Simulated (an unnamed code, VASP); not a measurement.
Ag: VASP beside the unnamed code

File INCAR:

```
SYSTEM = Ag
PREC = Accurate ; ENCUT = 600
EDIFF = 1E-6 ; ISMEAR = 0
SIGMA = 0.1 ; LREAL = .FALSE.
LASPH = .TRUE. ; NELM = 80
ALGO = Fast ; ISIF = 3
LWAVE = .FALSE. ; LCHARG = .FALSE.
GGA = PE ; IBRION = 2
NSW = 100 ; EDIFFG = -0.005
```

The input KPOINTS:

```
regular mesh
0
G
  18 18 18
  0 0 0
```

The input POSCAR:

```
Ag
1.0
    0.0000000000      2.0521781806      2.0521781806
    2.0521781806      0.0000000000      2.0521781806
    2.0521781806      2.0521781806      0.0000000000
Ag
1
Direct
    0.0000000000      0.0000000000      0.0000000000
```

Input for the unnamed code:

```yaml
crystal:
  lattice:
    - [0.0, 2.0521781806, 2.0521781806]
    - [2.0521781806, 0.0, 2.0521781806]
    - [2.0521781806, 2.0521781806, 0.0]
  atoms:
    - { symbol: Ag, position: [0.0, 0.0, 0.0] }
basis:
  ecutwfc: 420
kpoints:
  mp_grid: { grid: [18, 18, 18] }
hamiltonian:
  xc: pbe
scf:
  occupations: { method: gaussian, width: 0.1 }
output:
  forces: true
  stress: true
  eigenvalues: true
relax:
  adjacent_minimum: "off"
  f_tol: 0.005
  max_steps: 80
  cell: { stress_tol: 0.05 }
```

Alike in both runs: task relaxation of cell and atoms; functional PBE; k mesh 18 × 18 × 18; occupations gaussian, width 0.1 eV; no spin polarisation.

```csv
,VASP,unnamed code
version,VASP 6.6.1,unnamed code
potentials or method,"VASP PAW PBE potentials, release 64 (Ag)","scalar-relativistic, plane waves, PAW"
plane-wave cutoff (eV),600,420
valence electrons in the cell,11,19
```

VASP gave:

| Quantity | Value |
| --- | --- |
| gap on the k mesh at the Fermi level, each at its own relaxed structure (eV) | none |
| relaxed volume (Å³/atom) | 17.80 |
| relaxed length of the cell vector where the two differ most in proportion (Å) | 2.931 |

Question: What did the unnamed code give for the same quantities?

Answer: gap on the k mesh at the Fermi level, each at its own relaxed structure (eV): none; relaxed volume (Å³/atom): 17.84; relaxed length of the cell vector where the two differ most in proportion (Å): 2.933.

A gap of «none» marks a metal or a gap that the smearing closes. VASP's potentials hold 11 valence electrons a cell and the unnamed code's 19, so a difference there can come from the potentials and not from the codes.

How long it took:

|  | VASP | unnamed code |
| --- | --- | --- |
| wall time | not given | 9.5 s |
| run on | 1 core | 1 thread |
| processor | Intel Xeon Platinum 8375C (Ice Lake) | AMD EPYC 7R13 (Zen 3) |
| launch command | `mpirun -np 1 vasp_std > vasp.out` | `dft run input.yaml --threads 1 --pin off --max-ram 2560MiB --backend cpu --events-out ev --progress --plain --runs-dir out` |

Each time is that of a single run on a shared host, so it is rough. The unnamed code's time covers its whole relaxation, of 5 steps. The unnamed code was a development build. These times show the scale of the cost.
